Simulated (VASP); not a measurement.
# Ge (Fd-3m) in VASP: further runs

The runs below take Ge through single point, relaxation of cell and atoms, with r2SCAN, LDA, RPBE+D4.

Program: VASP 6.6.1. These are calculated values, not measurements. Logs are shortened: lines on timing, memory, paths and dates and some standing lists are left out, and cuts for length are marked.

**Measured values to compare with.**

“Electronic and optical properties of SixGe1-x-ySny alloys lattice-matched to Ge”, 2021, arxiv:2109.02782 reports, for a bulk crystal of Ge at 293 K: band gap 0.666 eV (indirect).

“Temperature-dependent photoluminescence in Ge: experiment and theory”, 2020, arxiv:2003.00143 reports, for a bulk crystal of Ge at 0 K: band gap 0.744 eV (indirect).

How close the calculation comes is told below.

**1. The cell of the first run**

The structure is cubic, space group Fd-3m (No. 227). The conventional cell has a = 5.695 Å, b = 5.695 Å, c = 5.695 Å, α = 90.00°, β = 90.00°, γ = 90.00°. Within 3.3 Å of Ge (site symmetry -43m) lie 4 Ge at 2.47 Å.

**2. Single point, r2SCAN**

File POSCAR:

```
Ge
1.0
    0.0000000000      2.8476450493      2.8476450493
    2.8476450493      0.0000000000      2.8476450493
    2.8476450493      2.8476450493      0.0000000000
Ge
2
Direct
    0.7500000000      0.7500000000      0.7500000000
    0.5000000000      0.5000000000      0.5000000000
```

File INCAR.step1:

```
SYSTEM = Ge
ALGO     = Normal         ! electronic algorithm
EDIFF    = 1E-4           ! SCF threshold, eV
ENCUT    = 520            ! plane-wave cutoff, eV
GGA      = PE             ! functional
ISMEAR   = -1             ! smearing method
LASPH    = .TRUE.         ! aspherical terms in the spheres
LCHARG   = .FALSE.        ! write CHGCAR
LREAL    = .FALSE.        ! projectors in reciprocal space
LWAVE    = .TRUE.         ! write WAVECAR
NBANDS   = 21             ! bands
NELM     = 100            ! most SCF steps
PREC     = Accurate       ! precision mode
SIGMA    = 0.05           ! smearing width, eV
```

File INCAR.step2:

```
SYSTEM = Ge
ALGO     = Normal         ! electronic algorithm
EDIFF    = 1E-6           ! SCF threshold, eV
ENCUT    = 520            ! plane-wave cutoff, eV
ISIF     = 2              ! what is computed and relaxed
ISMEAR   = -1             ! smearing method
ISTART   = 1            
LASPH    = .TRUE.         ! aspherical terms in the spheres
LCHARG   = .TRUE.         ! write CHGCAR
LELF     = .TRUE.         ! ELF
LMIXTAU  = .TRUE.       
LREAL    = .FALSE.        ! projectors in reciprocal space
LVHAR    = .TRUE.       
LWAVE    = .FALSE.        ! write WAVECAR
METAGGA  = R2SCAN         ! meta-GGA
NBANDS   = 21             ! bands
NELM     = 100            ! most SCF steps
PREC     = Accurate       ! precision mode
SIGMA    = 0.05           ! smearing width, eV
```

File KPOINTS:

```
k-points
0
G
  8 8 8
  0 0 0
```

Potentials or basis: VASP PAW PBE potentials, release 64 (Ge_d).

The run is started by

```bash
cat potpaw_PBE.64/Ge_d/POTCAR > POTCAR
cp INCAR.step1 INCAR
mpirun -np 1 vasp_std > vasp.out
cp INCAR.step2 INCAR
mpirun -np 1 vasp_std > vasp.out
```

OUTCAR:

```text
SYSTEM = Ge
   EDIFF = 1E-6
   ENCUT = 520
   ISIF = 2
   ISMEAR = -1
   ISTART = 1
   LASPH = .TRUE.
   LREAL = .FALSE.
   METAGGA = R2SCAN
   NELM = 100
   PREC = Accurate

 ion  position               nearest neighbor table
   1  0.750  0.750  0.750-   2 2.47   2 2.47   2 2.47   2 2.47
   2  0.500  0.500  0.500-   1 2.47   1 2.47   1 2.47   1 2.47

  LATTYP: Found a face centered cubic cell.
 ALAT       =     5.6952900986

  Lattice vectors:

 A1 = (   0.0000000000,   2.8476450493,   2.8476450493)
 A2 = (   2.8476450493,   0.0000000000,   2.8476450493)
 A3 = (   2.8476450493,   2.8476450493,   0.0000000000)

Analysis of symmetry for initial positions (statically):
=====================================================================
 Subroutine PRICEL returns:
 Original cell was already a primitive cell.

 Routine SETGRP: Setting up the symmetry group for a
 face centered cubic supercell.

 Subroutine GETGRP returns: Found 48 space group operations
 (whereof 24 operations were pure point group operations)
 out of a pool of 48 trial point group operations.

The static configuration has the point symmetry T_d .
 The point group associated with its full space group is O_h .

Analysis of symmetry for dynamics (positions and initial velocities):
=====================================================================
 Subroutine PRICEL returns:
 Original cell was already a primitive cell.

 Routine SETGRP: Setting up the symmetry group for a
 face centered cubic supercell.

 Subroutine GETGRP returns: Found 48 space group operations
 (whereof 24 operations were pure point group operations)
 out of a pool of 48 trial point group operations.

The dynamic configuration has the point symmetry T_d .
 The point group associated with its full space group is O_h .

 Subroutine INISYM returns: Found 48 space group operations
 (whereof 24 operations are pure point group operations),
 and found     1 'primitive' translations

----------------------------------------------------------------------------------------

                                     Primitive cell

  volume of cell :      46.1836

  direct lattice vectors                    reciprocal lattice vectors
     0.000000000  2.847645049  2.847645049    -0.175583681  0.175583681  0.175583681
     2.847645049  0.000000000  2.847645049     0.175583681 -0.175583681  0.175583681
     2.847645049  2.847645049  0.000000000     0.175583681  0.175583681 -0.175583681

  length of vectors
     4.027178250  4.027178250  4.027178250     0.304119857  0.304119857  0.304119857

  position of ions in fractional coordinates (direct lattice)
     0.750000000  0.750000000  0.750000000
     0.500000000  0.500000000  0.500000000

  ion indices of the primitive-cell ions
   primitive index   ion index
                 1           1
                 2           2

----------------------------------------------------------------------------------------

 KPOINTS: k-points

Automatic generation of k-mesh.
 Grid dimensions read from file:
 generate k-points for:    8    8    8

 Generating k-lattice:

  Cartesian coordinates                     Fractional coordinates (reciprocal lattice)
    -0.021947960  0.021947960  0.021947960     0.125000000  0.000000000  0.000000000
     0.021947960 -0.021947960  0.021947960     0.000000000  0.125000000  0.000000000
     0.021947960  0.021947960 -0.021947960     0.000000000  0.000000000  0.125000000

  Length of vectors
     0.038014982  0.038014982  0.038014982

  Shift w.r.t. Gamma in fractional coordinates (k-lattice)
     0.000000000  0.000000000  0.000000000

 Subroutine IBZKPT returns following result:
 ===========================================

 Found     29 irreducible k-points:

 Following reciprocal coordinates:
            Coordinates               Weight
  0.000000  0.000000  0.000000      1.000000
  0.125000  0.000000  0.000000      8.000000
  0.250000  0.000000  0.000000      8.000000
  0.375000  0.000000  0.000000      8.000000
  0.500000  0.000000  0.000000      4.000000
  0.125000  0.125000  0.000000      6.000000
[... 16 lines left out ...]
  0.500000  0.250000  0.125000     48.000000
 -0.375000  0.250000  0.125000     24.000000
 [... further k-points ...]
   k-points           NKPTS =     29   k-points in BZ     NKDIM =     29   number of bands    NBANDS=     21
   number of dos      NEDOS =    301   number of ions     NIONS =      2
   total plane-waves  NPLWV =  27000
   dimension x,y,z NGX =    30 NGY =   30 NGZ =   30
   dimension x,y,z NGXF=    60 NGYF=   60 NGZF=   60
   ions per type =               2
   NGX,Y,Z   is equivalent  to a cutoff of  12.38, 12.38, 12.38 a.u.
   NGXF,Y,Z  is equivalent  to a cutoff of  24.77, 24.77, 24.77 a.u.
 SYSTEM =  Ge
   PREC   = accura    normal or accurate (medium, high low for compatibility)
   ISTART =      1    job   : 0-new  1-cont  2-samecut
   ICHARG =      0    charge: 1-file 2-atom 10-const
   ISPIN  =      1    spin polarized calculation?
   LNONCOLLINEAR =      F non collinear calculations
   LSORBIT =      F    spin-orbit coupling
   LASPH  =      T    aspherical Exc in radial PAW
   ENCUT  =  520.0 eV  38.22 Ry    6.18 a.u.   7.49  7.49  7.49*2*pi/ulx,y,z
   NELM   =    100;   NELMIN=  2; NELMDL=  0     # of ELM steps
   EDIFF  = 0.1E-05   stopping-criterion for ELM
   LREAL  =      F    real-space projection
   EDIFFG = 0.1E-04   stopping-criterion for IOM
   NSW    =      0    number of steps for IOM
   IBRION =     -1    ionic relax: 0-MD 1-quasi-New 2-CG
   NFREE  =      0    steps in history (QN), initial steepest desc. (CG)
   ISIF   =      2    stress and relaxation
   ISYM   =      2    0-nonsym 1-usesym 2-fastsym
   POTIM  = 0.5000    time-step for ionic-motion
   TEBEG  =    0.0;   TEEND  =   0.0 temperature during run
   PSTRESS=    0.0 pullay stress
   NELECT =      28.0000    total number of electrons
   NUPDOWN=      -1.0000    fix difference up-down
   EMIN   =  10.00;   EMAX   =-10.00  energy-range for DOS
   EFERMI =   0.00;   METHOD = LEGACY
   ISMEAR =    -1;   SIGMA  =   0.05  broadening in eV -4-tet -1-fermi 0-gaus
   EFERMI_NEDOS =   21; number of points for ismear=-14 and -15
   IALGO  =     38    algorithm
   IMIX   =      4    mixing-type and parameters
     AMIX     =   0.40;   BMIX     =  1.00
     AMIX_MAG =   1.60;   BMIX_MAG =  1.00
  volume/ion in A,a.u.               =      23.09       155.83
  Fermi-wavevector in a.u.,A,eV,Ry     =   1.385580  2.618367 26.120905  1.919832
  Thomas-Fermi vector in A             =   2.509977
   LORBIT       =      0    0 simple, 1 ext, 2 COOP (PROOUT), +10 PAW based schemes
   METAGGA = R2SCAN    functional components
   LHFCALC =     F    Hartree Fock is set to
   AEXX    =    0.0000 exact exchange contribution
   IVDW    =     0    specifies the selected vdW correction
   LEPSILON=     F    determine dielectric tensor
   LRPA    =     F    only Hartree local field effects (RPA)
 non-spin polarized calculation
  energy-cutoff  :      520.00
  volume of cell :       46.18
 maximum number of plane-waves:      1265
 NGX is ok and might be reduce to    30
   NGX = 15   NGY = 15   NGZ = 15

 number of electron      28.0000006 magnetization

 Free energy of the ion-electron system (eV)
  ---------------------------------------------------
  ext. energy  EPLUGINS =         0.00000000
  ---------------------------------------------------
  free energy    TOTEN  =       -27.73499957 eV

  energy without entropy =      -27.73472565  energy(sigma->0) =      -27.73486261

 E-fermi :   4.7426     XC(G=0): -10.7152

 val. band max:        4.6098516727   @ k =   0.0000   0.0000   0.0000
 cond. band min:       4.8239661569   @ k =   0.0000   0.0000   0.0000
 fundamental gap:      0.2141144842
 Fermi energy:         4.7425970850

 k-point     1 :       0.0000    0.0000    0.0000
  band No.  band energies     occupation
      1     -20.8573      2.00000
      2     -20.8573      2.00000
      3     -20.8572      2.00000
      4     -20.8195      2.00000
      5     -20.8195      2.00000
      6     -20.6126      2.00000
[... 13 lines left out ...]
     20      14.4943      0.00000
     21      14.4943      0.00000

 k-point     2 :       0.1250    0.0000    0.0000
  band No.  band energies     occupation
      1     -20.8652      2.00000
      2     -20.8652      2.00000
      3     -20.8548      2.00000
      4     -20.8083      2.00000
      5     -20.8083      2.00000
      6     -20.6227      2.00000
[... 13 lines left out ...]
     20      13.6346      0.00000
     21      13.6346      0.00000

 k-point     3 :       0.2500    0.0000    0.0000
  band No.  band energies     occupation
      1     -20.8752      2.00000
      2     -20.8752      2.00000
      3     -20.8487      2.00000
      4     -20.7911      2.00000
      5     -20.7911      2.00000
      6     -20.6352      2.00000
[... 13 lines left out ...]
     20      13.3876      0.00000
     21      13.3876      0.00000

 k-point     4 :       0.3750    0.0000    0.0000
  band No.  band energies     occupation
      1     -20.8802      2.00000
      2     -20.8802      2.00000
      3     -20.8425      2.00000
      4     -20.7806      2.00000
      5     -20.7806      2.00000
      6     -20.6415      2.00000
[... 13 lines left out ...]
     20      14.5922      0.00000
     21      14.5923      0.00000

 k-point     5 :       0.5000    0.0000    0.0000
  band No.  band energies     occupation
      1     -20.8815      2.00000
      2     -20.8814      2.00000
      3     -20.8399      2.00000
      4     -20.7777      2.00000
      5     -20.7777      2.00000
      6     -20.6427      2.00000
[... 13 lines left out ...]
     20      16.2541      0.00000
     21      16.3834      0.00000
[... 382 lines left out ...]
     20      16.7476      0.00000
     21      18.0107      0.00000

 k-point    22 :       0.3750    0.2500    0.1250
  band No.  band energies     occupation
      1     -20.8856      2.00000
      2     -20.8831      2.00000
      3     -20.8405      2.00000
      4     -20.7833      2.00000
      5     -20.7551      2.00000
      6     -20.6871      2.00000
[... 13 lines left out ...]
     20      15.2995      0.00000
     21      15.5057      0.00000

 k-point    23 :       0.5000    0.2500    0.1250
  band No.  band energies     occupation
      1     -20.8974      2.00000
      2     -20.8895      2.00000
      3     -20.8190      2.00000
      4     -20.7684      2.00000
      5     -20.7423      2.00000
      6     -20.6955      2.00000
[... 13 lines left out ...]
     20      14.7618      0.00000
     21      16.7267      0.00000

 k-point    24 :      -0.3750    0.2500    0.1250
  band No.  band energies     occupation
      1     -20.9025      2.00000
      2     -20.8909      2.00000
      3     -20.8092      2.00000
      4     -20.7575      2.00000
      5     -20.7438      2.00000
      6     -20.6906      2.00000
[... 13 lines left out ...]
     20      16.1678      0.00000
     21      16.6297      0.00000

 [... further k-points ...]

------------------------ aborting loop because EDIFF is reached ----------------------------------------

  FORCE on cell =-STRESS in cart. coord.  units (eV):
  Direction    XX          YY          ZZ          XY          YZ          ZX
  --------------------------------------------------------------------------------------
  -------------------------------------------------------------------------------------
  Total       -0.2109780     -0.2109780     -0.2109780      0.0000000      0.0000000     -0.0000000
  in kB       -7.3191414     -7.3191414     -7.3191414      0.0000000      0.0000000     -0.0000000
  external PRESSURE =      -7.3191414 kB  Pullay stress =       0.0000000 kB

 VOLUME and BASIS-vectors are now :
 -----------------------------------------------------------------------------
  energy-cutoff  :      520.00
  volume of cell :       46.18
      direct lattice vectors                 reciprocal lattice vectors
     0.000000000  2.847645049  2.847645049    -0.175583681  0.175583681  0.175583681
     2.847645049  0.000000000  2.847645049     0.175583681 -0.175583681  0.175583681
     2.847645049  2.847645049  0.000000000     0.175583681  0.175583681 -0.175583681

 POSITION                                       TOTAL-FORCE (eV/Angst)
 -----------------------------------------------------------------------------------
      4.27147      4.27147      4.27147         0.000000      0.000000      0.000000
      2.84765      2.84765      2.84765        -0.000000     -0.000000     -0.000000
 -----------------------------------------------------------------------------------
    total drift:                                0.000000     -0.000000     -0.000000

  FREE ENERGIE OF THE ION-ELECTRON SYSTEM (eV)
  ---------------------------------------------------
  free  energy   TOTEN  =       -27.7349995666 eV

  energy  without entropy=      -27.7347256543  energy(sigma->0) =      -27.73486261
```

Run time: 43 s. Hardware: 1 thread of Intel Xeon 6975P-C (Granite Rapids), shared host; peak memory 0.17 GiB.

What came out:

```
Free energy            : -27.7350 eV
Pressure               : -0.7 GPa
Band gap on the k mesh : 0.21 eV, direct
```

Caveat: the PAW data sets were made with another functional, which shifts forces and pressure a little.

**3. Single point, r2SCAN**

This run uses another cell than the first one, of 23.54 Å³/atom, 1.020 times its volume.

File POSCAR:

```
Ge
1.0
    0.0000000000      2.8661367691      2.8661367691
    2.8661367691      0.0000000000      2.8661367691
    2.8661367691      2.8661367691      0.0000000000
Ge
2
Direct
    0.7500000000      0.7500000000      0.7500000000
    0.5000000000      0.5000000000      0.5000000000
```

File INCAR.step1:

```
  PREC = Accurate
  ENCUT = 520
  ISMEAR = -1
  SIGMA = 0.05
  LREAL = F
  LASPH = T
  NELM = 100
  NBANDS = 21
  GGA = PE
  ALGO = Normal
  EDIFF = 1E-4
  LWAVE = T
  LCHARG = F
```

File INCAR.step2:

```
  PREC = Accurate
  ENCUT = 520
  EDIFF = 1E-6
  ISMEAR = -1
  SIGMA = 0.05
  LREAL = F
  LASPH = T
  NELM = 100
  ALGO = Normal
  ISIF = 2
  LWAVE = F
  LCHARG = F
  METAGGA = R2SCAN
  LMIXTAU = T
  NBANDS = 21
  ISTART = 1
```

File KPOINTS:

```
regular mesh
0
Gamma
  8 8 8
```

Potentials or basis: VASP PAW PBE potentials, release 64 (Ge_d).

The run is started by

```bash
cat potpaw_PBE.64/Ge_d/POTCAR > POTCAR
cp INCAR.step1 INCAR
mpirun -np 1 vasp_std > vasp.out
cp INCAR.step2 INCAR
mpirun -np 1 vasp_std > vasp.out
```

Wall time 43 s (1 thread of Intel Xeon 6975P-C (Granite Rapids), shared host); peak memory 0.17 GiB.

It converged, with:

```yaml
Free_energy: -27.7277 eV
Pressure: -1.9 GPa
```

Levels at points of the mesh, in eV from the Fermi level:
| k point | band 12 | band 13 | band 14 | band 15 | band 16 | band 17 |
| --- | --- | --- | --- | --- | --- | --- |
| (0.00, 0.00, 0.00) | -0.06 | -0.06 | -0.06 | -0.03 | 2.63 | 2.64 |
| (0.50, 0.00, 0.00) | -7.75 | -1.48 | -1.48 | 0.25 | 3.91 | 3.91 |
| (0.50, 0.50, 0.00) | -9.13 | -3.15 | -3.15 | 0.95 | 0.95 | 9.71 |

Caveat: the PAW data sets were made with another functional, which shifts forces and pressure a little.

**4. Single point, r2SCAN**

This run uses another cell than the first one, of 24.00 Å³/atom, 1.039 times its volume.

File POSCAR:

```
Ge
1.0
    0.0000000000      2.8843929095      2.8843929095
    2.8843929095      0.0000000000      2.8843929095
    2.8843929095      2.8843929095      0.0000000000
Ge
2
Direct
    0.7500000000      0.7500000000      0.7500000000
    0.5000000000      0.5000000000      0.5000000000
```

File INCAR.step1:

```
PREC = Accurate
ENCUT = 520
ISMEAR = -1
SIGMA = 0.05
LREAL = False
LASPH = True
NELM = 80
NBANDS = 21
GGA = PE
ALGO = Normal
EDIFF = 1E-4
LWAVE = True
LCHARG = False
```

File INCAR.step2:

```
PREC = Accurate
ENCUT = 520
EDIFF = 1E-6
ISMEAR = -1
SIGMA = 0.05
LREAL = False
LASPH = True
NELM = 80
ALGO = Normal
ISIF = 2
LWAVE = False
LCHARG = False
METAGGA = R2SCAN
LMIXTAU = True
NBANDS = 21
ISTART = 1
```

File KPOINTS:

```
Automatic mesh
0
Gamma
  8 8 8
```

Potentials or basis: VASP PAW PBE potentials, release 64 (Ge_d).

The run is started by

```bash
cat potpaw_PBE.64/Ge_d/POTCAR > POTCAR
cp INCAR.step1 INCAR
mpirun -np 1 vasp_std > vasp.out
cp INCAR.step2 INCAR
mpirun -np 1 vasp_std > vasp.out
```

OUTCAR:

```text
PREC = Accurate
   ENCUT = 520
   EDIFF = 1E-6
   ISMEAR = -1
   LREAL = False
   LASPH = True
   NELM = 80
   ISIF = 2
   METAGGA = R2SCAN
   ISTART = 1

 ion  position               nearest neighbor table
   1  0.750  0.750  0.750-   2 2.50   2 2.50   2 2.50   2 2.50
   2  0.500  0.500  0.500-   1 2.50   1 2.50   1 2.50   1 2.50

  LATTYP: Found a face centered cubic cell.
 ALAT       =     5.7687858190

  Lattice vectors:

[... 760 lines left out ...]
     21      16.0284      0.00000

 [... further k-points ...]

------------------------ aborting loop because EDIFF is reached ----------------------------------------

  FORCE on cell =-STRESS in cart. coord.  units (eV):
  Direction    XX          YY          ZZ          XY          YZ          ZX
  --------------------------------------------------------------------------------------
  -------------------------------------------------------------------------------------
  Total       -0.9039163     -0.9039163     -0.9039163      0.0000000      0.0000000      0.0000000
  in kB      -30.1748789    -30.1748789    -30.1748789      0.0000000      0.0000000      0.0000000
  external PRESSURE =     -30.1748789 kB  Pullay stress =       0.0000000 kB

 VOLUME and BASIS-vectors are now :
 -----------------------------------------------------------------------------
  energy-cutoff  :      520.00
  volume of cell :       47.99
      direct lattice vectors                 reciprocal lattice vectors
     0.000000000  2.884392909  2.884392909    -0.173346703  0.173346703  0.173346703
     2.884392909  0.000000000  2.884392909     0.173346703 -0.173346703  0.173346703
     2.884392909  2.884392909  0.000000000     0.173346703  0.173346703 -0.173346703

 POSITION                                       TOTAL-FORCE (eV/Angst)
 -----------------------------------------------------------------------------------
      4.32659      4.32659      4.32659        -0.000000     -0.000000     -0.000000
      2.88439      2.88439      2.88439         0.000000      0.000000      0.000000
 -----------------------------------------------------------------------------------
    total drift:                                0.000000     -0.000000     -0.000000

  FREE ENERGIE OF THE ION-ELECTRON SYSTEM (eV)
  ---------------------------------------------------
  free  energy   TOTEN  =       -27.7139470167 eV

  energy  without entropy=      -27.7134619679  energy(sigma->0) =      -27.71370449
```

Run time: 45 s. Hardware: 1 thread of Intel Xeon 6975P-C (Granite Rapids), shared host; peak memory 0.17 GiB.

Results:

- Free energy: -27.7139 eV
- Pressure: -3.0 GPa
- Band gap on the k mesh: zero (filled and empty bands touch)

Caveat: the PAW data sets were made with another functional, which shifts forces and pressure a little.

[end of part 1 of 2]
